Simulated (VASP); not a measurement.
# Cs8Pb7Br24 (a cell with a defect) in VASP: relaxation of the atoms with PBEsol

Aim: the relaxation of the atoms of Cs8Pb7Br24 (a cell with a defect) with PBEsol.

All numbers are computed with VASP 6.6.1; they aren't measurements. Logs are shortened: lines on timing, memory, paths and dates and some standing lists are left out, and cuts for length are marked.

## Step 1: The cell of the first run

The cell holds a defect, 39 atoms: a = 11.763 Å, b = 11.763 Å, c = 11.763 Å, α = 90.00°, β = 90.00°, γ = 90.00°.

## Step 2: Relaxation of the atoms, PBEsol

Input file INCAR:

```
SYSTEM = Cs8Pb7Br24
ALGO = Normal ; EDIFF = 1E-7
EDIFFG = -0.03 ; ENCUT = 450
GGA = PS ; GGA_COMPAT = .False.
IBRION = 2 ; ISIF = 2
ISMEAR = -1 ; ISYM = -1
KPAR = 1 ; LASPH = .True.
LCHARG = .False. ; LREAL = Auto
LWAVE = .False. ; NELECT = 340.0
NELM = 120 ; NELMIN = 4
NSW = 100 ; PREC = Accurate
SIGMA = 0.05
```

Input file KPOINTS:

```
explicit points
1
Reciprocal
  0.25000000   0.25000000   0.25000000 1
```

Input file POSCAR:

```
Cs8Pb7Br24
1.0
   11.7633300000      0.0000000000      0.0000000000
    0.0000000000     11.7633300000      0.0000000000
    0.0000000000      0.0000000000     11.7633300000
Cs Pb Br
8 7 24
Direct
    0.0010240000      0.9981010000      0.9977810000
    0.0006880000      0.9989460000      0.4985390000
    0.9989760000      0.5005080000      0.0004880000
    0.0001970000      0.4978580000      0.5034330000
    0.5004390000      0.0032150000      0.0018410000
    0.4991840000      0.9986370000      0.5022000000
    0.4995850000      0.5021250000      0.9990480000
    0.4996070000      0.5004840000      0.5007220000
    0.2511790000      0.2494910000      0.7479230000
    0.2490820000      0.7530810000      0.2499060000
    0.2515850000      0.7474760000      0.7504210000
    0.7508220000      0.2517830000      0.2492130000
    0.7514380000      0.2503650000      0.7519250000
    0.7479040000      0.7468200000      0.2507880000
    0.7490660000      0.7504120000      0.7497260000
    0.2513400000      0.2522030000      0.9956500000
    0.2526660000      0.2517490000      0.4991780000
    0.2519070000      0.7497350000      0.9972700000
    0.2504860000      0.7513420000      0.5011600000
    0.7508940000      0.2496090000      0.0009650000
    0.7519060000      0.2469090000      0.4980390000
    0.7505280000      0.7509140000      0.0004060000
    0.7505810000      0.7490550000      0.5042180000
    0.0012520000      0.2499280000      0.2546990000
    0.0014760000      0.2483260000      0.7485400000
    0.0005680000      0.7502670000      0.2502970000
    0.0037780000      0.7494910000      0.7518150000
    0.4978210000      0.2531500000      0.2526380000
    0.5001890000      0.2487490000      0.7526610000
    0.5000950000      0.7522440000      0.2478760000
    0.4974300000      0.7480100000      0.7493140000
    0.2521610000      0.0007290000      0.2493930000
    0.2521640000      0.9999350000      0.7487440000
    0.2494460000      0.5010980000      0.2483550000
    0.2517400000      0.5006300000      0.7485440000
    0.7481260000      0.0005850000      0.2504750000
    0.7498360000      0.9992080000      0.7510780000
    0.7517340000      0.5039740000      0.2506440000
    0.7470800000      0.4982810000      0.7490400000
```

Potentials or basis: VASP PAW PBE potentials, release 64 (Cs_sv, Pb_d, Br).

The run is started by

```console
> cat potpaw_PBE.64/Cs_sv/POTCAR potpaw_PBE.64/Pb_d/POTCAR potpaw_PBE.64/Br/POTCAR > POTCAR
> mpirun -np 4 vasp_std > vasp.out
```

OUTCAR:

```text
SYSTEM = Cs8Pb7Br24
   EDIFF = 1E-7
   EDIFFG = -0.03
   ENCUT = 450
   GGA = PS
   IBRION = 2
   ISIF = 2
   ISMEAR = -1
   ISYM = -1
   LASPH = .True.
   LREAL = Auto
   NELECT = 340.0
   NELM = 120
   NELMIN = 4
   NSW = 100
   PREC = Accurate

 ion  position               nearest neighbor table
   1  0.001  0.998  0.998-
   2  0.001  0.999  0.499-
   3  0.999  0.501  0.000-
   4  0.000  0.498  0.503-
   5  0.500  0.003  0.002-
   6  0.499  0.999  0.502-
   7  0.500  0.502  0.999-
   8  0.500  0.500  0.501-
   9  0.251  0.249  0.748-  16 2.91  17 2.93  29 2.93  33 2.94  25 2.94  35 2.95
  10  0.249  0.753  0.250-  32 2.91  26 2.92  30 2.95  19 2.96  34 2.96  18 2.97
  11  0.252  0.747  0.750-  31 2.89  35 2.90  18 2.90  27 2.92  19 2.93  33 2.97
  12  0.751  0.252  0.249-  20 2.92  21 2.93  24 2.95  36 2.96  38 2.97  28 2.98
  13  0.751  0.250  0.752-  39 2.92  20 2.93  25 2.94  37 2.95  29 2.96  21 2.99
  14  0.748  0.747  0.251-  38 2.86  30 2.92  22 2.95  26 2.97  23 2.98  36 2.99
  15  0.749  0.750  0.750-  23 2.89  37 2.93  22 2.95  31 2.96  39 2.97  27 3.00
  16  0.251  0.252  0.996-   9 2.91
  17  0.253  0.252  0.499-   9 2.93
[... 8 lines left out ...]
  26  0.001  0.750  0.250-  10 2.92  14 2.97
  27  0.004  0.749  0.752-  11 2.92  15 3.00
  28  0.498  0.253  0.253-  12 2.98
  29  0.500  0.249  0.753-   9 2.93  13 2.96
  30  0.500  0.752  0.248-  14 2.92  10 2.95
  31  0.497  0.748  0.749-  11 2.89  15 2.96
  32  0.252  0.001  0.249-  10 2.91
  33  0.252  1.000  0.749-   9 2.94  11 2.97
  34  0.249  0.501  0.248-  10 2.96
  35  0.252  0.501  0.749-  11 2.90   9 2.95
  36  0.748  0.001  0.250-  12 2.96  14 2.99
  37  0.750  0.999  0.751-  15 2.93  13 2.95
  38  0.752  0.504  0.251-  14 2.86  12 2.97
  39  0.747  0.498  0.749-  13 2.92  15 2.97

IMPORTANT INFORMATION: All symmetrisations will be switched off!
NOSYMM: (Re-)initialisation of all symmetry stuff for point group C_1.

----------------------------------------------------------------------------------------

                                     Primitive cell

  volume of cell :    1627.7618

  direct lattice vectors                    reciprocal lattice vectors
    11.763330000  0.000000000  0.000000000     0.085009942  0.000000000  0.000000000
     0.000000000 11.763330000  0.000000000     0.000000000  0.085009942  0.000000000
     0.000000000  0.000000000 11.763330000     0.000000000  0.000000000  0.085009942

[... 132 lines left out ...]
   IALGO  =     38    algorithm
   IMIX   =      4    mixing-type and parameters
     AMIX     =   0.40;   BMIX     =  1.00
     AMIX_MAG =   1.60;   BMIX_MAG =  1.00
  volume/ion in A,a.u.               =      41.74       281.66
  Fermi-wavevector in a.u.,A,eV,Ry     =   0.971339  1.835565 12.837091  0.943500
  Thomas-Fermi vector in A             =   2.101548
   LORBIT       =      0    0 simple, 1 ext, 2 COOP (PROOUT), +10 PAW based schemes
   GGA     = PS    functional components
   LHFCALC =     F    Hartree Fock is set to
   AEXX    =    0.0000 exact exchange contribution
   IVDW    =     0    specifies the selected vdW correction
   LEPSILON=     F    determine dielectric tensor
   LRPA    =     F    only Hartree local field effects (RPA)
 conjugate gradient relaxation of ions
 non-spin polarized calculation
  energy-cutoff  :      450.00
  volume of cell :     1627.76
 maximum number of plane-waves:     35294
 NGX is ok and might be reduce to    84

--------------------------------------- Ionic step        1  -------------------------------------------

 number of electron     339.9999999 magnetization

 Free energy of the ion-electron system (eV)
  ---------------------------------------------------
  ext. energy  EPLUGINS =         0.00000000
  ---------------------------------------------------
  free energy    TOTEN  =      -126.08077776 eV

  energy without entropy =     -126.08077776  energy(sigma->0) =     -126.08077776

------------------------ aborting loop because EDIFF is reached ----------------------------------------

  FORCE on cell =-STRESS in cart. coord.  units (eV):
  Direction    XX          YY          ZZ          XY          YZ          ZX
  --------------------------------------------------------------------------------------
  -------------------------------------------------------------------------------------
  Total        6.5502923      7.1049193      7.4414006     -0.3077040     -0.3363202     -0.3342739
  in kB        6.4473377      6.9932474      7.3244400     -0.3028677     -0.3310340     -0.3290200
  external PRESSURE =       6.9216750 kB  Pullay stress =       0.0000000 kB
[... 200 lines left out ...]
  FREE ENERGIE OF THE ION-ELECTRON SYSTEM (eV)
  ---------------------------------------------------
  free  energy   TOTEN  =      -126.3379634542 eV

  energy  without entropy=     -126.3379634541  energy(sigma->0) =     -126.33796345

[... ionic steps 4 to 10 ...]

--------------------------------------- Ionic step       11  -------------------------------------------

 number of electron     340.0000041 magnetization

------------------------ aborting loop because EDIFF is reached ----------------------------------------
[... 141 lines left out ...]
--------------------------------------- Ionic step       13  -------------------------------------------

 number of electron     340.0000044 magnetization

 Free energy of the ion-electron system (eV)
  ---------------------------------------------------
  ext. energy  EPLUGINS =         0.00000000
  ---------------------------------------------------
  free energy    TOTEN  =      -127.01026353 eV

  energy without entropy =     -127.01026353  energy(sigma->0) =     -127.01026353

 E-fermi :   1.2897     XC(G=0):  -7.6892

 val. band max:        0.0080645189   @ k =   0.2500   0.2500   0.2500
 cond. band min:       3.1676780456   @ k =   0.2500   0.2500   0.2500
 fundamental gap:      3.1596135267
 Fermi energy:         1.2897128170

 k-point     1 :       0.2500    0.2500    0.2500
  band No.  band energies     occupation
      1     -20.6080      2.00000
      2     -20.5979      2.00000
      3     -20.5970      2.00000
      4     -20.5927      2.00000
      5     -20.5898      2.00000
      6     -20.5862      2.00000
[... 174 lines left out ...]
    181       4.2967      0.00000
    182       4.6607      0.00000
 [bands above 182 left out]

------------------------ aborting loop because EDIFF is reached ----------------------------------------

  FORCE on cell =-STRESS in cart. coord.  units (eV):
  Direction    XX          YY          ZZ          XY          YZ          ZX
  --------------------------------------------------------------------------------------
  -------------------------------------------------------------------------------------
  Total        8.8406935      8.8171989      8.8001015     -0.2882642     -0.2555410     -0.2692796
  in kB        8.7017394      8.6786142      8.6617855     -0.2837334     -0.2515245     -0.2650472
  external PRESSURE =       8.6807130 kB  Pullay stress =       0.0000000 kB
[... 54 lines left out ...]
  FREE ENERGIE OF THE ION-ELECTRON SYSTEM (eV)
  ---------------------------------------------------
  free  energy   TOTEN  =      -127.0102635334 eV

  energy  without entropy=     -127.0102635334  energy(sigma->0) =     -127.01026353

 reached required accuracy - stopping structural energy minimisation
```

OSZICAR:

```text
N       E                     dE             d eps       ncg     rms          rms(c)
DAV:   1     0.296865258183E+04    0.29687E+04   -0.13119E+05   408   0.130E+03
DAV:   2     0.341846960926E+03   -0.26268E+04   -0.25262E+04   484   0.315E+02
DAV:   3    -0.112904173003E+03   -0.45475E+03   -0.45236E+03   552   0.158E+02
[... 178 lines left out ...]
DAV:   6    -0.127010265300E+03   -0.40202E-06   -0.41449E-05   544   0.146E-02    0.110E-02
DAV:   7    -0.127010264751E+03    0.54935E-06   -0.43150E-06   480   0.482E-03    0.730E-03
DAV:   8    -0.127010263656E+03    0.10948E-05   -0.15574E-06   440   0.502E-03    0.575E-03
DAV:   9    -0.127010263524E+03    0.13138E-06   -0.10673E-06   448   0.226E-03    0.326E-03
DAV:  10    -0.127010263533E+03   -0.90949E-08   -0.30882E-07   368   0.146E-03
  13 F= -.12701026E+03 E0= -.12701026E+03  d E =-.253442E-02
```

CONTCAR:

```text
Cs8Pb7Br24
   1.00000000000000
    11.7633299999999998    0.0000000000000000    0.0000000000000000
     0.0000000000000000   11.7633299999999998    0.0000000000000000
     0.0000000000000000    0.0000000000000000   11.7633299999999998
  Cs              Pb              Br
     8     7    24
Direct
     0.0270157492383604    0.0249600111944664    0.0249299185540729
     0.0266422399642051    0.0270669181480971    0.4707297407153772
     0.0266229461861073    0.4737029170333249    0.0289999672606794
     0.0271639717050148    0.4704248559379147    0.4746003421323595
     0.4733481060180530    0.0304088291891420    0.0294103768781368
     0.4730184646886936    0.0266242104545533    0.4744731272058355
[... 31 lines left out ...]
     0.7507488709845197    0.5004999167346038    0.2504055989386094
     0.7498394240854789    0.4985711146677334    0.7495046360277983

  0.00000000E+00  0.00000000E+00  0.00000000E+00
  0.00000000E+00  0.00000000E+00  0.00000000E+00
  0.00000000E+00  0.00000000E+00  0.00000000E+00
  0.00000000E+00  0.00000000E+00  0.00000000E+00
  0.00000000E+00  0.00000000E+00  0.00000000E+00
  0.00000000E+00  0.00000000E+00  0.00000000E+00
[... 31 lines left out ...]
  0.00000000E+00  0.00000000E+00  0.00000000E+00
  0.00000000E+00  0.00000000E+00  0.00000000E+00
```

Run time: 37 min. Hardware: 4 MPI ranks of Intel Xeon Platinum 8259CL at 2.50GHz (Skylake/Cascade Lake), shared host; peak memory 0.5 GiB.

Results:

```
Free energy                  : -127.0103 eV
Energy gained by relaxing    : 23.8 meV/atom
Ionic steps                  : 13
Largest force after relaxing : 0.022 eV/Å
```

Forces in eV/Å, atoms in the order of the input:
```
Cs   0.002  0.011  0.010
Cs   0.004 -0.005  0.005
Cs  -0.012 -0.005 -0.005
Cs   0.005  0.006  0.005
Cs   0.005 -0.004 -0.009
Cs   0.004  0.006 -0.003
Cs   0.005  0.006  0.003
Cs   0.000  0.010  0.000
Pb  -0.002  0.006 -0.006
Pb  -0.001  0.000 -0.003
Pb   0.005 -0.004  0.002
Pb   0.005  0.009 -0.013
Pb   0.002  0.000  0.006
Pb   0.003 -0.007 -0.002
Pb  -0.003  0.002 -0.004
Br  -0.004 -0.003 -0.001
Br  -0.014 -0.017  0.003
Br   0.001 -0.001  0.000
Br  -0.001  0.000  0.003
Br   0.005  0.000  0.006
Br  -0.005  0.002 -0.006
Br  -0.002 -0.004  0.001
Br   0.003  0.004  0.007
Br   0.007 -0.002 -0.019
Br   0.014  0.000 -0.003
Br   0.011  0.009 -0.002
Br   0.020  0.002 -0.002
Br  -0.015 -0.012 -0.008
Br  -0.012  0.003  0.005
Br  -0.014 -0.007  0.001
Br  -0.019 -0.002  0.000
Br   0.003  0.002  0.007
Br  -0.005  0.008  0.005
Br  -0.004 -0.001  0.013
Br   0.001 -0.007 -0.001
Br  -0.004 -0.004 -0.002
Br   0.003  0.006  0.003
Br   0.008  0.006  0.004
Br   0.001 -0.011 -0.001
```

Step by step:
| step | energy change (eV) | largest force (eV/Å) | pressure (GPa) |
| --- | --- | --- | --- |
| 1 | 0.0000 | 0.3659 | 0.69 |
| 2 | -0.0968 | 0.3442 | 0.71 |
| 3 | -0.2572 | 0.2867 | 0.81 |
| 4 | -0.2662 | 0.2719 | 0.86 |
| 5 | -0.3568 | 0.2558 | 0.86 |
| 6 | -0.5750 | 0.3040 | 0.89 |
| 7 | -0.7393 | 0.6422 | 1.07 |
| 8 | -0.8288 | 0.4696 | 1.02 |
| 9 | -0.8974 | 0.1830 | 0.98 |
| 10 | -0.9137 | 0.1350 | 0.95 |
| 11 | -0.9260 | 0.0883 | 0.86 |
| 12 | -0.9270 | 0.0631 | 0.88 |
| 13 | -0.9295 | 0.0219 | 0.87 |

Final structure:
```yaml
crystal:
  lattice:
    - [11.76333, 0.00000, 0.00000]
    - [0.00000, 11.76333, 0.00000]
    - [0.00000, 0.00000, 11.76333]
  atoms:
    - { symbol: Cs, position: [0.02702, 0.02496, 0.02493] }
    - { symbol: Cs, position: [0.02664, 0.02707, 0.47073] }
    - { symbol: Cs, position: [0.02662, 0.47370, 0.02900] }
    - { symbol: Cs, position: [0.02716, 0.47042, 0.47460] }
    - { symbol: Cs, position: [0.47335, 0.03041, 0.02941] }
    - { symbol: Cs, position: [0.47302, 0.02662, 0.47447] }
    - { symbol: Cs, position: [0.47174, 0.47511, 0.02657] }
    - { symbol: Cs, position: [0.47232, 0.47281, 0.47318] }
    - { symbol: Pb, position: [0.25100, 0.24987, 0.75001] }
    - { symbol: Pb, position: [0.25028, 0.75101, 0.24940] }
    - { symbol: Pb, position: [0.25040, 0.75002, 0.74923] }
    - { symbol: Pb, position: [0.75057, 0.25045, 0.25121] }
    - { symbol: Pb, position: [0.75087, 0.24919, 0.75086] }
    - { symbol: Pb, position: [0.75020, 0.75064, 0.25047] }
    - { symbol: Pb, position: [0.75044, 0.74920, 0.75050] }
    - { symbol: Br, position: [0.25037, 0.25186, 0.00104] }
    - { symbol: Br, position: [0.25192, 0.25036, 0.49881] }
    - { symbol: Br, position: [0.25045, 0.75157, 0.99925] }
    - { symbol: Br, position: [0.25029, 0.75015, 0.49939] }
    - { symbol: Br, position: [0.75406, 0.24988, 0.00075] }
    - { symbol: Br, position: [0.74900, 0.24799, 0.50109] }
    - { symbol: Br, position: [0.75103, 0.74940, 0.00115] }
    - { symbol: Br, position: [0.75042, 0.75029, 0.49936] }
    - { symbol: Br, position: [0.00155, 0.25016, 0.25327] }
    - { symbol: Br, position: [0.00063, 0.24929, 0.74946] }
    - { symbol: Br, position: [0.00005, 0.75457, 0.24966] }
    - { symbol: Br, position: [0.00100, 0.74898, 0.75217] }
    - { symbol: Br, position: [0.49979, 0.25249, 0.25028] }
    - { symbol: Br, position: [0.50108, 0.24823, 0.75023] }
    - { symbol: Br, position: [0.50050, 0.74879, 0.24959] }
    - { symbol: Br, position: [0.49981, 0.74857, 0.74920] }
    - { symbol: Br, position: [0.25138, 0.00203, 0.24943] }
    - { symbol: Br, position: [0.25111, 0.99973, 0.75011] }
    - { symbol: Br, position: [0.24866, 0.49991, 0.24832] }
    - { symbol: Br, position: [0.25070, 0.50009, 0.74664] }
    - { symbol: Br, position: [0.74949, 0.00048, 0.24989] }
    - { symbol: Br, position: [0.75044, 0.00003, 0.75137] }
    - { symbol: Br, position: [0.75075, 0.50050, 0.25041] }
    - { symbol: Br, position: [0.74984, 0.49857, 0.74950] }
```

Levels at points of the mesh, in eV from the Fermi level:
```
           k point  band 166  band 167  band 168  band 169  band 170  band 171  band 172  band 173  band 174  band 175
(0.25, 0.25, 0.25)     -1.82     -1.68     -1.33     -1.32     -1.28      1.88      1.88      2.02      2.09      2.16
```

Caveat: the cell carries a net charge on a neutralising background, which shifts energy and pressure; the cell is charged against a uniform background, so pressure and absolute levels hang on convention; the PAW data sets were made with another functional, which shifts forces and pressure a little; spin-orbit coupling is left out, which moves the levels of the heavy elements.
